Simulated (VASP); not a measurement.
# Ni (P6_3/mmc) in VASP: notebook

Runs on Ni. Level: PBEsol. Tasks: single point, relaxation of cell and atoms.

Everything below comes from runs of VASP 6.6.1. Logs are shortened: lines on timing, memory, paths and dates and some standing lists are left out, and cuts for length are marked.

## 1. The cell of the first run

The structure is hexagonal, space group P6_3/mmc (No. 194). The conventional cell has a = 2.445 Å, b = 2.445 Å, c = 8.010 Å, α = 90.00°, β = 90.00°, γ = 120.00°. Ni (site symmetry -3m) has 12 Ni at 2.45 Å within 3.2 Å. Within 3.2 Å of Ni (site symmetry -6m2) lie 12 Ni at 2.45 Å.

This isn't the form of Ni at room conditions, which is fcc.

## 2. Single point, PBEsol

The input, INCAR:

```
SYSTEM = Ni
ALGO = Normal
EDIFF = 1E-7
ENCUT = 520
GGA = PS
ISIF = 2
ISMEAR = -1
LASPH = .TRUE.
LCHARG = .TRUE.
LELF = .TRUE.
LREAL = .FALSE.
LVHAR = .TRUE.
LWAVE = .FALSE.
NBANDS = 28
NELM = 80
PREC = Accurate
SIGMA = 0.1
```

The input, KPOINTS:

```
k-points
0
G
  19 19 5
  0 0 0
```

The input, POSCAR:

```
Ni
1.0
    2.4451031932      0.0000000000      0.0000000000
   -1.2225515966      2.1175214801      0.0000000000
    0.0000000000      0.0000000000      8.0100415225
Ni
4
Direct
    1.0000000000      1.0000000000      0.0000000000
    1.0000000000      1.0000000000      0.5000000000
    0.3333333333      0.6666666667      0.2500000000
    0.6666666667      0.3333333333      0.7500000000
```

Potentials or basis: VASP PAW PBE potentials, release 64 (Ni).

Launch:

```sh
$ cat potpaw_PBE.64/Ni/POTCAR > POTCAR
$ mpirun -np 1 vasp_std > vasp.out
```

OUTCAR:

```text
SYSTEM = Ni
   EDIFF = 1E-7
   ENCUT = 520
   GGA = PS
   ISIF = 2
   ISMEAR = -1
   LASPH = .TRUE.
   LREAL = .FALSE.
   NELM = 80
   PREC = Accurate

 ion  position               nearest neighbor table
   1  0.000  0.000  0.000-   3 2.45   4 2.45   3 2.45   4 2.45   4 2.45   3 2.45
   2  0.000  0.000  0.500-   3 2.45   4 2.45   3 2.45   4 2.45   4 2.45   3 2.45
   3  0.333  0.667  0.250-   1 2.45   2 2.45   1 2.45   2 2.45   1 2.45   2 2.45
   4  0.667  0.333  0.750-   1 2.45   2 2.45   1 2.45   2 2.45   1 2.45   2 2.45

  LATTYP: Found a hexagonal cell.
 ALAT       =     2.4451031932
 C/A-ratio  =     3.2759523380

  Lattice vectors:

 A1 = (   2.4451031932,   0.0000000000,   0.0000000000)
 A2 = (  -1.2225515966,   2.1175214801,   0.0000000000)
 A3 = (   0.0000000000,   0.0000000000,   8.0100415225)

Analysis of symmetry for initial positions (statically):
=====================================================================
 Subroutine PRICEL returns:
 Original cell was already a primitive cell.

 Routine SETGRP: Setting up the symmetry group for a
 hexagonal supercell.

 Subroutine GETGRP returns: Found 24 space group operations
 (whereof 12 operations were pure point group operations)
 out of a pool of 24 trial point group operations.

The static configuration has the point symmetry D_3d.
 The point group associated with its full space group is D_6h.

Analysis of symmetry for dynamics (positions and initial velocities):
=====================================================================
 Subroutine PRICEL returns:
 Original cell was already a primitive cell.

 Routine SETGRP: Setting up the symmetry group for a
 hexagonal supercell.

 Subroutine GETGRP returns: Found 24 space group operations
 (whereof 12 operations were pure point group operations)
 out of a pool of 24 trial point group operations.

The dynamic configuration has the point symmetry D_3d.
 The point group associated with its full space group is D_6h.

 Subroutine INISYM returns: Found 24 space group operations
 (whereof 12 operations are pure point group operations),
 and found     1 'primitive' translations

----------------------------------------------------------------------------------------

                                     Primitive cell

  volume of cell :      41.4725

  direct lattice vectors                    reciprocal lattice vectors
     2.445103193  0.000000000  0.000000000     0.408980694  0.236125114  0.000000000
    -1.222551597  2.117521480  0.000000000     0.000000000  0.472250227  0.000000000
     0.000000000  0.000000000  8.010041522     0.000000000  0.000000000  0.124843298

  length of vectors
     2.445103193  2.445103193  8.010041522     0.472250227  0.472250227  0.124843298

  position of ions in fractional coordinates (direct lattice)
     0.000000000  0.000000000  0.000000000
     0.000000000  0.000000000  0.500000000
     0.333333333  0.666666667  0.250000000
     0.666666667  0.333333333  0.750000000

  ion indices of the primitive-cell ions
   primitive index   ion index
                 1           1
                 2           2
                 3           3
                 4           4

----------------------------------------------------------------------------------------

 KPOINTS: k-points

Automatic generation of k-mesh.
 Grid dimensions read from file:
 generate k-points for:   19   19    5

 Generating k-lattice:

  Cartesian coordinates                     Fractional coordinates (reciprocal lattice)
     0.021525300  0.012427638  0.000000000     0.052631579  0.000000000  0.000000000
     0.000000000  0.024855275  0.000000000     0.000000000  0.052631579  0.000000000
     0.000000000  0.000000000  0.024968660     0.000000000  0.000000000  0.200000000

  Length of vectors
     0.024855275  0.024855275  0.024968660

  Shift w.r.t. Gamma in fractional coordinates (k-lattice)
     0.000000000  0.000000000  0.000000000

 Subroutine IBZKPT returns following result:
 ===========================================

 Found    120 irreducible k-points:

 Following reciprocal coordinates:
            Coordinates               Weight
  0.000000  0.000000  0.000000      1.000000
  0.052632  0.000000  0.000000      6.000000
  0.105263  0.000000  0.000000      6.000000
  0.157895  0.000000  0.000000      6.000000
  0.210526 -0.000000  0.000000      6.000000
  0.263158  0.000000  0.000000      6.000000
[... 16 lines left out ...]
  0.263158  0.105263  0.000000     12.000000
  0.315789  0.105263  0.000000     12.000000
 [... further k-points ...]
   k-points           NKPTS =    120   k-points in BZ     NKDIM =    120   number of bands    NBANDS=     28
   number of dos      NEDOS =    301   number of ions     NIONS =      4
   total plane-waves  NPLWV =  19440
   dimension x,y,z NGX =    18 NGY =   18 NGZ =   60
   dimension x,y,z NGXF=    36 NGYF=   36 NGZF=  120
   ions per type =               4
   NGX,Y,Z   is equivalent  to a cutoff of  12.24, 12.24, 12.45 a.u.
   NGXF,Y,Z  is equivalent  to a cutoff of  24.48, 24.48, 24.91 a.u.
 SYSTEM =  Ni
   PREC   = accura    normal or accurate (medium, high low for compatibility)
   ISTART =      0    job   : 0-new  1-cont  2-samecut
   ICHARG =      2    charge: 1-file 2-atom 10-const
   ISPIN  =      1    spin polarized calculation?
   LNONCOLLINEAR =      F non collinear calculations
   LSORBIT =      F    spin-orbit coupling
   LASPH  =      T    aspherical Exc in radial PAW
   ENCUT  =  520.0 eV  38.22 Ry    6.18 a.u.   4.55  4.55 14.89*2*pi/ulx,y,z
   NELM   =     80;   NELMIN=  2; NELMDL= -5     # of ELM steps
   EDIFF  = 0.1E-06   stopping-criterion for ELM
   LREAL  =      F    real-space projection
   EDIFFG = 0.1E-05   stopping-criterion for IOM
   NSW    =      0    number of steps for IOM
   IBRION =     -1    ionic relax: 0-MD 1-quasi-New 2-CG
   NFREE  =      0    steps in history (QN), initial steepest desc. (CG)
   ISIF   =      2    stress and relaxation
   ISYM   =      2    0-nonsym 1-usesym 2-fastsym
   POTIM  = 0.5000    time-step for ionic-motion
   TEBEG  =    0.0;   TEEND  =   0.0 temperature during run
   PSTRESS=    0.0 pullay stress
   NELECT =      40.0000    total number of electrons
   NUPDOWN=      -1.0000    fix difference up-down
   EMIN   =  10.00;   EMAX   =-10.00  energy-range for DOS
   EFERMI =   0.00;   METHOD = LEGACY
   ISMEAR =    -1;   SIGMA  =   0.10  broadening in eV -4-tet -1-fermi 0-gaus
   EFERMI_NEDOS =   21; number of points for ismear=-14 and -15
   IALGO  =     38    algorithm
   IMIX   =      4    mixing-type and parameters
     AMIX     =   0.40;   BMIX     =  1.00
     AMIX_MAG =   1.60;   BMIX_MAG =  1.00
  volume/ion in A,a.u.               =      10.37        69.97
  Fermi-wavevector in a.u.,A,eV,Ry     =   1.617490  3.056613 35.596561  2.616273
  Thomas-Fermi vector in A             =   2.711906
   LORBIT       =      0    0 simple, 1 ext, 2 COOP (PROOUT), +10 PAW based schemes
   GGA     = PS    functional components
   LHFCALC =     F    Hartree Fock is set to
   AEXX    =    0.0000 exact exchange contribution
   IVDW    =     0    specifies the selected vdW correction
   LEPSILON=     F    determine dielectric tensor
   LRPA    =     F    only Hartree local field effects (RPA)
 non-spin polarized calculation
  energy-cutoff  :      520.00
  volume of cell :       41.47
 maximum number of plane-waves:      1148
   NGX =  9   NGY =  9   NGZ = 29

 number of electron      39.9999965 magnetization

 Free energy of the ion-electron system (eV)
  ---------------------------------------------------
  ext. energy  EPLUGINS =         0.00000000
  ---------------------------------------------------
  free energy    TOTEN  =       -24.49270337 eV

  energy without entropy =      -24.14218474  energy(sigma->0) =      -24.31744406

 E-fermi :   9.7408     XC(G=0): -13.7222

 val. band max:        9.7404500159   @ k =   0.2632   0.0000   0.0000
 cond. band min:       9.7414380835   @ k =   0.3158   0.1053   0.2000
 fundamental gap:      0.0009880676
 Fermi energy:         9.7407755474

 k-point     1 :       0.0000    0.0000    0.0000
  band No.  band energies     occupation
      1       0.4791      2.00000
      2       2.7893      2.00000
      3       2.7896      2.00000
      4       4.9832      2.00000
      5       7.2988      2.00000
      6       7.3295      2.00000
[... 20 lines left out ...]
     27      24.7777      0.00000
     28      32.6088      0.00000

 k-point     2 :       0.0526    0.0000    0.0000
  band No.  band energies     occupation
      1       0.5795      2.00000
      2       2.8776      2.00000
      3       2.8778      2.00000
      4       5.0494      2.00000
      5       7.2421      2.00000
      6       7.3014      2.00000
[... 20 lines left out ...]
     27      24.8498      0.00000
     28      31.8948      0.00000

 k-point     3 :       0.1053    0.0000    0.0000
  band No.  band energies     occupation
      1       0.8772      2.00000
      2       3.1352      2.00000
      3       3.1354      2.00000
      4       5.2378      2.00000
      5       7.1071      2.00000
      6       7.2270      2.00000
[... 20 lines left out ...]
     27      25.0625      0.00000
     28      29.6289      0.00000

 k-point     4 :       0.1579    0.0000    0.0000
  band No.  band energies     occupation
      1       1.3615      2.00000
      2       3.5378      2.00000
      3       3.5379      2.00000
      4       5.5138      2.00000
      5       6.9485      2.00000
      6       7.1154      2.00000
[... 578 lines left out ...]
     27      24.4152      0.00000
     28      24.4960      0.00000

 k-point    23 :       0.2632    0.1053    0.0000
  band No.  band energies     occupation
      1       3.8724      2.00000
      2       5.0764      2.00000
      3       5.0914      2.00000
      4       6.1145      2.00000
      5       6.3799      2.00000
      6       6.6952      2.00000
[... 20 lines left out ...]
     27      22.3078      0.00000
     28      22.4252      0.00000

 k-point    24 :       0.3158    0.1053    0.0000
  band No.  band energies     occupation
      1       4.6261      2.00000
      2       5.2437      2.00000
      3       5.3149      2.00000
      4       6.0061      2.00000
      5       6.3281      2.00000
      6       6.5287      2.00000
[... 20 lines left out ...]
     27      20.4455      0.00000
     28      20.7067      0.00000

 [... further k-points ...]

------------------------ aborting loop because EDIFF is reached ----------------------------------------

  FORCE on cell =-STRESS in cart. coord.  units (eV):
  Direction    XX          YY          ZZ          XY          YZ          ZX
  --------------------------------------------------------------------------------------
  -------------------------------------------------------------------------------------
  Total        0.0007250      0.0007250     -0.0035352     -0.0000000      0.0000000     -0.0000000
  in kB        0.0280086      0.0280086     -0.1365747     -0.0000000      0.0000000     -0.0000000
  external PRESSURE =      -0.0268525 kB  Pullay stress =       0.0000000 kB

 VOLUME and BASIS-vectors are now :
 -----------------------------------------------------------------------------
  energy-cutoff  :      520.00
  volume of cell :       41.47
      direct lattice vectors                 reciprocal lattice vectors
     2.445103193  0.000000000  0.000000000     0.408980694  0.236125114  0.000000000
    -1.222551597  2.117521480  0.000000000     0.000000000  0.472250227  0.000000000
     0.000000000  0.000000000  8.010041522     0.000000000  0.000000000  0.124843298

 POSITION                                       TOTAL-FORCE (eV/Angst)
 -----------------------------------------------------------------------------------
      0.00000      0.00000      0.00000         0.000000      0.000000      0.000000
      0.00000      0.00000      4.00502         0.000000      0.000000      0.000000
     -0.00000      1.41168      2.00251        -0.000000      0.000000     -0.000000
      1.22255      0.70584      6.00753         0.000000     -0.000000     -0.000000
 -----------------------------------------------------------------------------------
    total drift:                                0.000000     -0.000000      0.000000

  FREE ENERGIE OF THE ION-ELECTRON SYSTEM (eV)
  ---------------------------------------------------
  free  energy   TOTEN  =       -24.4927033737 eV

  energy  without entropy=      -24.1421847417  energy(sigma->0) =      -24.31744406
```

Wall time 65 s (1 thread of Intel Xeon 6975P-C (Granite Rapids), shared host); peak memory 0.22 GiB.

Results:

| Item | Value |
| --- | --- |
| Free energy | -24.4927 eV |
| Pressure | 0.0 GPa |
| Band gap on the k mesh | zero (bands 20 and 21 overlap by 0.61 eV) |

Levels at points of the mesh, in eV from the Fermi level:
| k point | band 17 | band 18 | band 19 | band 20 | band 21 | band 22 | band 23 | band 24 |
| --- | --- | --- | --- | --- | --- | --- | --- | --- |
| (0.00, 0.00, 0.00) | -1.04 | -0.72 | -0.72 | -0.48 | -0.48 | -0.33 | -0.09 | -0.09 |

Caveat: the PAW data sets were made with another functional, which shifts forces and pressure a little; the run has no spin polarisation. Spin polarisation is off, so any magnetic state and its effect on volume and gap are missing.

(Continued in part 2 of 2.)
